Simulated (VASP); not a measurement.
Runs of VASP 6.6.1 on TiAl3. The structure is that of space group I4/mmm (No. 139), or close to it. The cells are those of the table. 

| task | cell | cutoff (eV) | gap on the mesh (eV) | pressure (GPa) |
| --- | --- | --- | --- | --- |
| relaxation of shape and atoms at fixed volume | relaxed from a = 5.148 Å, angles 135.7, 135.7, 64.5°, 4 atoms | 600 | none | -3.0 |
| single point | a = 4.879 Å, angles 135.6, 135.6, 64.6°, 4 atoms | 520 | none | 17.4 |
| single point | a = 5.043 Å, angles 135.6, 135.6, 64.6°, 4 atoms | 520 | none | 3.4 |
| single point | a = 4.934 Å, angles 135.6, 135.6, 64.6°, 4 atoms | 520 | none | 12.0 |
| single point | a = 5.062 Å, angles 135.6, 135.6, 64.5°, 4 atoms | 520 | none | (a) |

Alike in all rows: level PBE; potentials or basis VASP PAW PBE potentials, release 64 (Ti_sv, Al); no spin polarisation; k mesh 16 × 16 × 16; smearing gaussian 0.1 eV.

**Question.** Estimate the missing entries.

**Answer.** (a) 2.1.

Caveats: the cell stands under pressure (at least some runs).

A gap of «none» marks levels without a gap at the run's occupations.

Wall-clock times with 4 atoms in the input: PBE single point (4 runs), 7.9 to 14 min each on one MPI rank of Intel Xeon 6975P-C (Granite Rapids); PBE cell relaxation, 54 min on one MPI rank of Intel Xeon 8259CL. Launch command: `mpirun -np 1 vasp_std > vasp.out`. Each time covers all that its run computed. The hosts were shared with other jobs.
